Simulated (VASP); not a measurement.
# TiSi (Pmm2) in VASP: notebook

The runs below take TiSi through single point, with PBEsol.

Program: VASP 6.6.1. These are calculated values, not measurements. Logs are shortened: lines on timing, memory, paths and dates and some standing lists are left out, and cuts for length are marked.

## (1) The cell of the first run

Symmetry: Pmm2, No. 25, orthorhombic system. Conventional cell: a = 3.618 Å, b = 6.492 Å, c = 4.973 Å, α = 90.00°, β = 90.00°, γ = 90.00°. Ti (site symmetry mm2) has 6 Si at 2.31 to 2.54 Å within 3.0 Å. Ti (site symmetry mm2) has 8 Si at 2.51 to 3.19 Å and 6 Ti at 3.07 to 3.25 Å within 3.3 Å. Within 3.2 Å of Ti (site symmetry mm2) lie 6 Si at 2.44 to 2.81 Å and 4 Ti at 3.07 Å. Within 3.2 Å of Ti (site symmetry mm2) lie 6 Si at 2.41 to 2.63 Å and 4 Ti at 3.07 Å. Within 3.2 Å of Si (site symmetry m) lie 6 Ti at 2.41 to 2.58 Å and 3 Si at 2.91 to 3.04 Å. Si (site symmetry m) has 6 Ti at 2.31 to 2.81 Å and 3 Si at 2.75 to 2.91 Å within 3.0 Å.

## (2) Single point, PBEsol

The input, INCAR:

```
ALGO = Normal
EDIFF = 1E-6
ENCUT = 520
GGA = PS
ISIF = 2
ISMEAR = 0
LASPH = True
LCHARG = False
LREAL = False
LWAVE = False
NBANDS = 42
NELM = 60
PREC = Accurate
SIGMA = 0.1
```

The input, KPOINTS:

```
k-points
0
Gamma
  6 4 4
```

The input, POSCAR:

```
TiSi
1.0
    3.6180000000      0.0000000000      0.0000000000
    0.0000000000      6.4920000000      0.0000000000
    0.0000000000      0.0000000000      4.9730000000
Ti Si
4 4
Direct
    0.0000000000      0.5000000000      0.0000000000
    0.5000000000      0.5000000000      0.5000000000
    0.5000000000      0.0000000000      0.5000000000
    0.0000000000      0.0000000000      0.0000000000
    0.0000000000      0.7660000000      0.6250000000
    0.0000000000      0.2340000000      0.6250000000
    0.5000000000      0.2880000000      0.0780000000
    0.5000000000      0.7120000000      0.0780000000
```

Potentials or basis: VASP PAW PBE potentials, release 64 (Ti_sv, Si).

On the command line:

```sh
> cat potpaw_PBE.64/Ti_sv/POTCAR potpaw_PBE.64/Si/POTCAR > POTCAR
> mpirun -np 1 vasp_std > vasp.out
```

OUTCAR:

```text
EDIFF = 1E-6
   ENCUT = 520
   GGA = PS
   ISIF = 2
   ISMEAR = 0
   LASPH = True
   LREAL = False
   NELM = 60
   PREC = Accurate

 ion  position               nearest neighbor table
   1  0.000  0.500  0.000-   7 2.31   8 2.31   7 2.31   8 2.31   5 2.54   6 2.54
   2  0.500  0.500  0.500-   7 2.51   8 2.51   5 2.58   6 2.58   5 2.58   6 2.58
   3  0.500  0.000  0.500-   5 2.44   6 2.44   5 2.44   6 2.44   7 2.81   8 2.81
   4  0.000  0.000  0.000-   5 2.41   6 2.41   7 2.63   8 2.63   7 2.63   8 2.63
   5  0.000  0.766  0.625-   4 2.41   3 2.44   3 2.44   1 2.54   2 2.58   2 2.58   8 2.91   8 2.91
                             6 3.04
   6  0.000  0.234  0.625-   4 2.41   3 2.44   3 2.44   1 2.54   2 2.58   2 2.58   7 2.91   7 2.91
                             5 3.04
   7  0.500  0.288  0.078-   1 2.31   1 2.31   2 2.51   4 2.63   4 2.63   8 2.75   3 2.81   6 2.91
                             6 2.91
   8  0.500  0.712  0.078-   1 2.31   1 2.31   2 2.51   4 2.63   4 2.63   7 2.75   3 2.81   5 2.91
                             5 2.91

  LATTYP: Found a simple orthorhombic cell.
 ALAT       =     3.6180000000
 B/A-ratio  =     1.3745163074
 C/A-ratio  =     1.7943615257

  Lattice vectors:

 A1 = (  -3.6180000000,   0.0000000000,   0.0000000000)
 A2 = (   0.0000000000,   0.0000000000,   4.9730000000)
 A3 = (   0.0000000000,   6.4920000000,   0.0000000000)

Analysis of symmetry for initial positions (statically):
=====================================================================
 Subroutine PRICEL returns:
 Original cell was already a primitive cell.

 Routine SETGRP: Setting up the symmetry group for a
 simple orthorhombic supercell.

 Subroutine GETGRP returns: Found  4 space group operations
 (whereof  4 operations were pure point group operations)
 out of a pool of  8 trial point group operations.

The static configuration has the point symmetry C_2v.

Analysis of symmetry for dynamics (positions and initial velocities):
=====================================================================
 Subroutine PRICEL returns:
 Original cell was already a primitive cell.

 Routine SETGRP: Setting up the symmetry group for a
 simple orthorhombic supercell.

 Subroutine GETGRP returns: Found  4 space group operations
 (whereof  4 operations were pure point group operations)
 out of a pool of  8 trial point group operations.

The dynamic configuration has the point symmetry C_2v.

 Subroutine INISYM returns: Found  4 space group operations
 (whereof  4 operations are pure point group operations),
[... 109 lines left out ...]
   LREAL  =      F    real-space projection
   EDIFFG = 0.1E-04   stopping-criterion for IOM
   NSW    =      0    number of steps for IOM
   IBRION =     -1    ionic relax: 0-MD 1-quasi-New 2-CG
   NFREE  =      0    steps in history (QN), initial steepest desc. (CG)
   ISIF   =      2    stress and relaxation
   ISYM   =      2    0-nonsym 1-usesym 2-fastsym
   POTIM  = 0.5000    time-step for ionic-motion
   TEBEG  =    0.0;   TEEND  =   0.0 temperature during run
   PSTRESS=    0.0 pullay stress
   NELECT =      64.0000    total number of electrons
   NUPDOWN=      -1.0000    fix difference up-down
   EMIN   =  10.00;   EMAX   =-10.00  energy-range for DOS
   EFERMI =   0.00;   METHOD = LEGACY
   ISMEAR =     0;   SIGMA  =   0.10  broadening in eV -4-tet -1-fermi 0-gaus
   EFERMI_NEDOS =   21; number of points for ismear=-14 and -15
   IALGO  =     38    algorithm
   IMIX   =      4    mixing-type and parameters
     AMIX     =   0.40;   BMIX     =  1.00
     AMIX_MAG =   1.60;   BMIX_MAG =  1.00
  volume/ion in A,a.u.               =      14.60        98.53
  Fermi-wavevector in a.u.,A,eV,Ry     =   1.339614  2.531503 24.416545  1.794565
  Thomas-Fermi vector in A             =   2.467992
   LORBIT       =      0    0 simple, 1 ext, 2 COOP (PROOUT), +10 PAW based schemes
   GGA     = PS    functional components
   LHFCALC =     F    Hartree Fock is set to
   AEXX    =    0.0000 exact exchange contribution
   IVDW    =     0    specifies the selected vdW correction
   LEPSILON=     F    determine dielectric tensor
   LRPA    =     F    only Hartree local field effects (RPA)
 non-spin polarized calculation
 Gauss-broadening in eV      SIGMA  =   0.10
  energy-cutoff  :      520.00
  volume of cell :      116.81
 maximum number of plane-waves:      3172
 NGX is ok and might be reduce to    28
   NGX = 13   NGY = 25   NGZ = 19

 number of electron      64.0000008 magnetization

 Free energy of the ion-electron system (eV)
  ---------------------------------------------------
  ext. energy  EPLUGINS =         0.00000000
  ---------------------------------------------------
  free energy    TOTEN  =       -57.94476244 eV

  energy without entropy =      -57.91741514  energy(sigma->0) =      -57.93108879

 E-fermi :   9.4915     XC(G=0): -11.7760

 val. band max:        9.4801290797   @ k =   0.0000   0.2500   0.0000
 cond. band min:       9.4933433501   @ k =   0.0000   0.0000   0.5000
 fundamental gap:      0.0132142704
 Fermi energy:         9.4914698491

 k-point     1 :       0.0000    0.0000    0.0000
  band No.  band energies     occupation
      1     -46.7370      2.00000
      2     -46.6792      2.00000
      3     -46.5985      2.00000
      4     -46.2485      2.00000
      5     -23.2483      2.00000
      6     -23.2272      2.00000
[... 1069 lines left out ...]
     41      12.8543      0.00000
     42      12.8694      0.00000

 [... further k-points ...]
[... 5 lines left out ...]
  --------------------------------------------------------------------------------------
  -------------------------------------------------------------------------------------
  Total       10.4179309     17.6511226      0.4730877      0.0000000      0.0000000      0.0000000
  in kB      142.8981218    242.1125939      6.4891331      0.0000000      0.0000000      0.0000000
  external PRESSURE =     130.4999496 kB  Pullay stress =       0.0000000 kB

 VOLUME and BASIS-vectors are now :
 -----------------------------------------------------------------------------
  energy-cutoff  :      520.00
  volume of cell :      116.81
      direct lattice vectors                 reciprocal lattice vectors
     3.618000000  0.000000000  0.000000000     0.276395799  0.000000000  0.000000000
     0.000000000  6.492000000  0.000000000     0.000000000  0.154035736  0.000000000
     0.000000000  0.000000000  4.973000000     0.000000000  0.000000000  0.201085864

 POSITION                                       TOTAL-FORCE (eV/Angst)
 -----------------------------------------------------------------------------------
      0.00000      3.24600      0.00000        -0.000000      0.000000     -0.481641
      1.80900      3.24600      2.48650        -0.000000      0.000000      1.857008
      1.80900      0.00000      2.48650        -0.000000      0.000000     -0.672556
      0.00000      0.00000      0.00000        -0.000000      0.000000      2.566098
      0.00000      4.97287      3.10812         0.000000     -1.349717     -1.247605
      0.00000      1.51913      3.10812        -0.000000      1.349717     -1.247605
      1.80900      1.86970      0.38789        -0.000000     -3.311911     -0.386850
      1.80900      4.62230      0.38789        -0.000000      3.311911     -0.386850
 -----------------------------------------------------------------------------------
    total drift:                                0.000000      0.000000      0.000184

  FREE ENERGIE OF THE ION-ELECTRON SYSTEM (eV)
  ---------------------------------------------------
  free  energy   TOTEN  =       -57.9447624373 eV

  energy  without entropy=      -57.9174151413  energy(sigma->0) =      -57.93108879
```

It took 95 s on 1 thread of Intel Xeon 6975P-C (Granite Rapids), shared host; peak memory 0.29 GiB.

Results:

```yaml
Free_energy: -57.9448 eV
Pressure: 13.0 GPa
Largest_force: 3.334 eV/Å
Band_gap_on_the_k_mesh: zero (band 32 reaches 9.95 eV, above the bottom of band 33 at 9.20 eV)
```

Forces on the atoms (eV/Å):
```
Ti   0.000  0.000 -0.482
Ti   0.000  0.000  1.857
Ti   0.000  0.000 -0.673
Ti   0.000  0.000  2.566
Si   0.000 -1.350 -1.248
Si   0.000  1.350 -1.248
Si   0.000 -3.312 -0.387
Si   0.000  3.312 -0.387
```

Caveat: the PAW data sets were made with another functional, which shifts forces and pressure a little.

## (3) Single point, PBEsol

INCAR is that of step 2.

KPOINTS is that of step 2.

POSCAR is that of step 2.

Potentials or basis: VASP PAW PBE potentials, release 64 (Ti_sv, Si).

On the command line:

```sh
> cat potpaw_PBE.64/Ti_sv/POTCAR potpaw_PBE.64/Si/POTCAR > POTCAR
> mpirun -np 1 vasp_std > vasp.out
```

OUTCAR:

```text
EDIFF = 1E-6
   ENCUT = 520
   GGA = PS
   ISIF = 2
   ISMEAR = 0
   LASPH = True
   LREAL = False
   NELM = 60
   PREC = Accurate

 ion  position               nearest neighbor table
   1  0.000  0.500  0.000-   7 2.31   8 2.31   7 2.31   8 2.31   5 2.54   6 2.54
   2  0.500  0.500  0.500-   7 2.51   8 2.51   5 2.58   6 2.58   5 2.58   6 2.58
   3  0.500  0.000  0.500-   5 2.44   6 2.44   5 2.44   6 2.44   7 2.81   8 2.81
   4  0.000  0.000  0.000-   5 2.41   6 2.41   7 2.63   8 2.63   7 2.63   8 2.63
   5  0.000  0.766  0.625-   4 2.41   3 2.44   3 2.44   1 2.54   2 2.58   2 2.58   8 2.91   8 2.91
                             6 3.04
   6  0.000  0.234  0.625-   4 2.41   3 2.44   3 2.44   1 2.54   2 2.58   2 2.58   7 2.91   7 2.91
                             5 3.04
   7  0.500  0.288  0.078-   1 2.31   1 2.31   2 2.51   4 2.63   4 2.63   8 2.75   3 2.81   6 2.91
                             6 2.91
   8  0.500  0.712  0.078-   1 2.31   1 2.31   2 2.51   4 2.63   4 2.63   7 2.75   3 2.81   5 2.91
                             5 2.91

  LATTYP: Found a simple orthorhombic cell.
 ALAT       =     3.6180000000
 B/A-ratio  =     1.3745163074
 C/A-ratio  =     1.7943615257

  Lattice vectors:

 A1 = (  -3.6180000000,   0.0000000000,   0.0000000000)
 A2 = (   0.0000000000,   0.0000000000,   4.9730000000)
 A3 = (   0.0000000000,   6.4920000000,   0.0000000000)

Analysis of symmetry for initial positions (statically):
=====================================================================
 Subroutine PRICEL returns:
 Original cell was already a primitive cell.

 Routine SETGRP: Setting up the symmetry group for a
 simple orthorhombic supercell.

 Subroutine GETGRP returns: Found  4 space group operations
 (whereof  4 operations were pure point group operations)
 out of a pool of  8 trial point group operations.

The static configuration has the point symmetry C_2v.

Analysis of symmetry for dynamics (positions and initial velocities):
=====================================================================
 Subroutine PRICEL returns:
 Original cell was already a primitive cell.

 Routine SETGRP: Setting up the symmetry group for a
 simple orthorhombic supercell.

 Subroutine GETGRP returns: Found  4 space group operations
 (whereof  4 operations were pure point group operations)
 out of a pool of  8 trial point group operations.

The dynamic configuration has the point symmetry C_2v.

 Subroutine INISYM returns: Found  4 space group operations
 (whereof  4 operations are pure point group operations),
 and found     1 'primitive' translations

----------------------------------------------------------------------------------------

                                     Primitive cell

  volume of cell :     116.8061

  direct lattice vectors                    reciprocal lattice vectors
     3.618000000  0.000000000  0.000000000     0.276395799  0.000000000  0.000000000
     0.000000000  6.492000000  0.000000000     0.000000000  0.154035736  0.000000000
     0.000000000  0.000000000  4.973000000     0.000000000  0.000000000  0.201085864

  length of vectors
     3.618000000  6.492000000  4.973000000     0.276395799  0.154035736  0.201085864

  position of ions in fractional coordinates (direct lattice)
[... 47 lines left out ...]
            Coordinates               Weight
  0.000000  0.000000  0.000000      1.000000
  0.166667  0.000000  0.000000      2.000000
  0.333333  0.000000  0.000000      2.000000
  0.500000  0.000000  0.000000      1.000000
  0.000000  0.250000  0.000000      2.000000
  0.166667  0.250000  0.000000      4.000000
[... 16 lines left out ...]
  0.333333  0.500000  0.250000      4.000000
  0.500000  0.500000  0.250000      2.000000
 [... further k-points ...]
   k-points           NKPTS =     36   k-points in BZ     NKDIM =     36   number of bands    NBANDS=     42
   number of dos      NEDOS =    301   number of ions     NIONS =      8
   total plane-waves  NPLWV =  53760
   dimension x,y,z NGX =    28 NGY =   48 NGZ =   40
   dimension x,y,z NGXF=    56 NGYF=   96 NGZF=   80
   ions per type =               4   4
   NGX,Y,Z   is equivalent  to a cutoff of  12.87, 12.29, 13.37 a.u.
   NGXF,Y,Z  is equivalent  to a cutoff of  25.73, 24.58, 26.74 a.u.
 SYSTEM =  unknown system
   PREC   = accura    normal or accurate (medium, high low for compatibility)
   ISTART =      0    job   : 0-new  1-cont  2-samecut
   ICHARG =      2    charge: 1-file 2-atom 10-const
   ISPIN  =      1    spin polarized calculation?
   LNONCOLLINEAR =      F non collinear calculations
   LSORBIT =      F    spin-orbit coupling
   LASPH  =      T    aspherical Exc in radial PAW
   ENCUT  =  520.0 eV  38.22 Ry    6.18 a.u.   6.73 12.07  9.25*2*pi/ulx,y,z
   NELM   =     60;   NELMIN=  2; NELMDL= -5     # of ELM steps
   EDIFF  = 0.1E-05   stopping-criterion for ELM
   LREAL  =      F    real-space projection
   EDIFFG = 0.1E-04   stopping-criterion for IOM
   NSW    =      0    number of steps for IOM
   IBRION =     -1    ionic relax: 0-MD 1-quasi-New 2-CG
   NFREE  =      0    steps in history (QN), initial steepest desc. (CG)
   ISIF   =      2    stress and relaxation
   ISYM   =      2    0-nonsym 1-usesym 2-fastsym
   POTIM  = 0.5000    time-step for ionic-motion
   TEBEG  =    0.0;   TEEND  =   0.0 temperature during run
   PSTRESS=    0.0 pullay stress
   NELECT =      64.0000    total number of electrons
   NUPDOWN=      -1.0000    fix difference up-down
   EMIN   =  10.00;   EMAX   =-10.00  energy-range for DOS
   EFERMI =   0.00;   METHOD = LEGACY
   ISMEAR =     0;   SIGMA  =   0.10  broadening in eV -4-tet -1-fermi 0-gaus
   EFERMI_NEDOS =   21; number of points for ismear=-14 and -15
   IALGO  =     38    algorithm
   IMIX   =      4    mixing-type and parameters
     AMIX     =   0.40;   BMIX     =  1.00
     AMIX_MAG =   1.60;   BMIX_MAG =  1.00
  volume/ion in A,a.u.               =      14.60        98.53
  Fermi-wavevector in a.u.,A,eV,Ry     =   1.339614  2.531503 24.416545  1.794565
  Thomas-Fermi vector in A             =   2.467992
   LORBIT       =      0    0 simple, 1 ext, 2 COOP (PROOUT), +10 PAW based schemes
   GGA     = PS    functional components
   LHFCALC =     F    Hartree Fock is set to
   AEXX    =    0.0000 exact exchange contribution
   IVDW    =     0    specifies the selected vdW correction
   LEPSILON=     F    determine dielectric tensor
   LRPA    =     F    only Hartree local field effects (RPA)
 non-spin polarized calculation
 Gauss-broadening in eV      SIGMA  =   0.10
  energy-cutoff  :      520.00
  volume of cell :      116.81
 maximum number of plane-waves:      3172
 NGX is ok and might be reduce to    28
   NGX = 13   NGY = 25   NGZ = 19

 number of electron      64.0000008 magnetization

 Free energy of the ion-electron system (eV)
  ---------------------------------------------------
  ext. energy  EPLUGINS =         0.00000000
  ---------------------------------------------------
  free energy    TOTEN  =       -57.94476244 eV

  energy without entropy =      -57.91741514  energy(sigma->0) =      -57.93108879

 E-fermi :   9.4915     XC(G=0): -11.7760

 val. band max:        9.4801290797   @ k =   0.0000   0.2500   0.0000
 cond. band min:       9.4933433501   @ k =   0.0000   0.0000   0.5000
 fundamental gap:      0.0132142703
 Fermi energy:         9.4914698492

 k-point     1 :       0.0000    0.0000    0.0000
  band No.  band energies     occupation
      1     -46.7370      2.00000
      2     -46.6792      2.00000
      3     -46.5985      2.00000
      4     -46.2485      2.00000
      5     -23.2483      2.00000
      6     -23.2272      2.00000
[... 1069 lines left out ...]
     41      12.8543      0.00000
     42      12.8694      0.00000

 [... further k-points ...]
[... 5 lines left out ...]
  --------------------------------------------------------------------------------------
  -------------------------------------------------------------------------------------
  Total       10.4179309     17.6511226      0.4730877      0.0000000      0.0000000      0.0000000
  in kB      142.8981220    242.1125940      6.4891333      0.0000000      0.0000000      0.0000000
  external PRESSURE =     130.4999497 kB  Pullay stress =       0.0000000 kB

 VOLUME and BASIS-vectors are now :
 -----------------------------------------------------------------------------
  energy-cutoff  :      520.00
  volume of cell :      116.81
      direct lattice vectors                 reciprocal lattice vectors
     3.618000000  0.000000000  0.000000000     0.276395799  0.000000000  0.000000000
     0.000000000  6.492000000  0.000000000     0.000000000  0.154035736  0.000000000
     0.000000000  0.000000000  4.973000000     0.000000000  0.000000000  0.201085864

 POSITION                                       TOTAL-FORCE (eV/Angst)
 -----------------------------------------------------------------------------------
      0.00000      3.24600      0.00000         0.000000      0.000000     -0.481641
      1.80900      3.24600      2.48650         0.000000      0.000000      1.857008
      1.80900      0.00000      2.48650         0.000000      0.000000     -0.672556
      0.00000      0.00000      0.00000         0.000000      0.000000      2.566098
      0.00000      4.97287      3.10812         0.000000     -1.349717     -1.247605
      0.00000      1.51913      3.10812         0.000000      1.349717     -1.247605
      1.80900      1.86970      0.38789         0.000000     -3.311911     -0.386850
      1.80900      4.62230      0.38789         0.000000      3.311911     -0.386850
 -----------------------------------------------------------------------------------
    total drift:                                0.000000      0.000000      0.000184

  FREE ENERGIE OF THE ION-ELECTRON SYSTEM (eV)
  ---------------------------------------------------
  free  energy   TOTEN  =       -57.9447624362 eV

  energy  without entropy=      -57.9174151402  energy(sigma->0) =      -57.93108879
```

Wall time 2.1 min (1 thread of AMD EPYC 9R45 (Zen 5), shared host); peak memory 0.26 GiB.

Results:

* Free energy: -57.9448 eV
* Pressure: 13.0 GPa
* Largest force: 3.334 eV/Å
* Band gap on the k mesh: zero (band 32 reaches 9.95 eV, above the bottom of band 33 at 9.20 eV)

Forces on the atoms (eV/Å):
```
Ti   0.000  0.000 -0.482
Ti   0.000  0.000  1.857
Ti   0.000  0.000 -0.673
Ti   0.000  0.000  2.566
Si   0.000 -1.350 -1.248
Si   0.000  1.350 -1.248
Si   0.000 -3.312 -0.387
Si   0.000  3.312 -0.387
```

Caveat: the PAW data sets were made with another functional, which shifts forces and pressure a little.
